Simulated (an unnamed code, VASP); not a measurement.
# In4Sb3As in VASP and in the unnamed code

```xyz
8
Lattice="6.2539 0.0000 0.0000 0.0000 6.2539 0.0000 0.0000 0.0000 6.2539" Properties=species:S:1:pos:R:3 pbc="T T T"
In    1.5071    4.7468    1.5071
In    1.5071    1.5071    4.7468
In    4.7468    4.7468    4.7468
In    4.7468    1.5071    1.5071
Sb    0.0000    3.1270    3.1270
Sb    3.1270    3.1270    0.0000
Sb    3.1270    0.0000    3.1270
As    0.0000    0.0000    0.0000
```

Alike in both runs: functional PBE; k mesh 6 × 6 × 6; occupations gaussian, width 0.1 eV; no spin polarisation.

The unnamed code relaxed the structure, and its values are those at the end. VASP's run is a single point on that final structure, the one shown.

|  | VASP | unnamed code |
| --- | --- | --- |
| version | VASP 6.6.1 | unnamed code |
| potentials or method | VASP PAW PBE potentials, release 64 (In_d, Sb, As) | scalar-relativistic, plane waves, PAW |
| plane-wave cutoff (eV) | 520 | 420 |
| valence electrons in the cell | 72 | 112 |

```csv
,VASP,unnamed code,unnamed code less VASP
gap on the k mesh at the Fermi level (eV),none,none,-
pressure (GPa),6.8,6.8,0.00
rms of the force components (eV/Å),0.004,0.000,-0.0039
```

A gap of «none» marks a metal or a gap that the smearing closes. VASP's potentials hold 72 valence electrons a cell and the unnamed code's 112, so a difference there can come from the potentials and not from the codes. The unnamed code's warnings: stress scf threshold loose.

Spin-orbit coupling is off throughout.

Time and hardware:

|  | VASP | unnamed code |
| --- | --- | --- |
| wall time | not given | 23 s |
| run on | 1 core | 4 threads |
| processor | Intel Xeon 6975P-C (Granite Rapids) | Intel Xeon 6975P-C (Granite Rapids) |
| launch command | `mpirun -np 1 vasp_std > vasp.out` | `dft run input.yaml --threads 4 --pin off --max-ram 8192MiB --backend cpu --events-out ev --progress --plain --runs-dir out` |

Each time is that of a single run on a host shared with other jobs, which can slow it. The unnamed code's time covers its whole relaxation, of 5 steps. The unnamed code was a development build. These times show the scale of the cost.
